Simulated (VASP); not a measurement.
Write the native input for VASP 6.6.1 that does the following.

* Task: single point
* Functional: PBE
* Potentials or basis: VASP PAW PBE potentials, release 64 (Si, Mo_sv)
* Cutoff: 500 eV
* k mesh: 5 × 5 × 5
* Occupations: methfessel-paxton, width 0.05 eV
* Spin: no spin polarisation
* Dipole correction: no
* Further INCAR settings: ALGO = Normal; EDIFF = 1e-06; NBANDS = 18

The structure of Si2Mo lies in POSCAR:

```
Si2Mo
1.0
   -1.6000000000      1.6000000000      3.9305000000
    1.6000000000     -1.6000000000      3.9305000000
    1.6000000000      1.6000000000     -3.9305000000
Si Mo
2 1
Direct
    0.3330000000      0.3330000000      0.0000000000
    0.6670000000      0.6670000000      0.0000000000
    0.0000000000      0.0000000000      0.0000000000
```

These files were run (other wordings do the same):

INCAR

```
PREC     = Accurate       # precision mode
ENCUT    = 500            # plane-wave cutoff, eV
EDIFF    = 1E-6           # SCF threshold, eV
ISMEAR   = 1              # smearing method
SIGMA    = 0.05           # smearing width, eV
LREAL    = False          # projectors in reciprocal space
LASPH    = True           # aspherical terms in the spheres
NELM     = 120            # most SCF steps
ALGO     = Normal         # electronic algorithm
ISIF     = 2              # what is computed and relaxed
LWAVE    = False          # write WAVECAR
LCHARG   = True           # write CHGCAR
GGA      = PE             # functional
LELF     = True           # ELF
LVHAR    = True         
NBANDS   = 18             # bands
GGA_COMPAT= False
```

KPOINTS

```
Automatic mesh
0
Gamma
  5 5 5
```

Potentials or basis: VASP PAW PBE potentials, release 64 (Si, Mo_sv).

Launch:

```bash
$ cat potpaw_PBE.64/Si/POTCAR potpaw_PBE.64/Mo_sv/POTCAR > POTCAR
$ mpirun -np 1 vasp_std > vasp.out
```

Results of the run:

| Property | Result |
| --- | --- |
| Pressure | 2.4 GPa |
| Largest force | 0.239 eV/Å |
| Band gap on the k mesh | zero (bands 11 and 12 overlap by 0.46 eV) |

Caveat: the k points lie up to 0.42 Å⁻¹ apart.

Run time: 14 s on 1 thread of Intel Xeon 8481C, with other jobs on the host, peak memory 0.2 GiB.
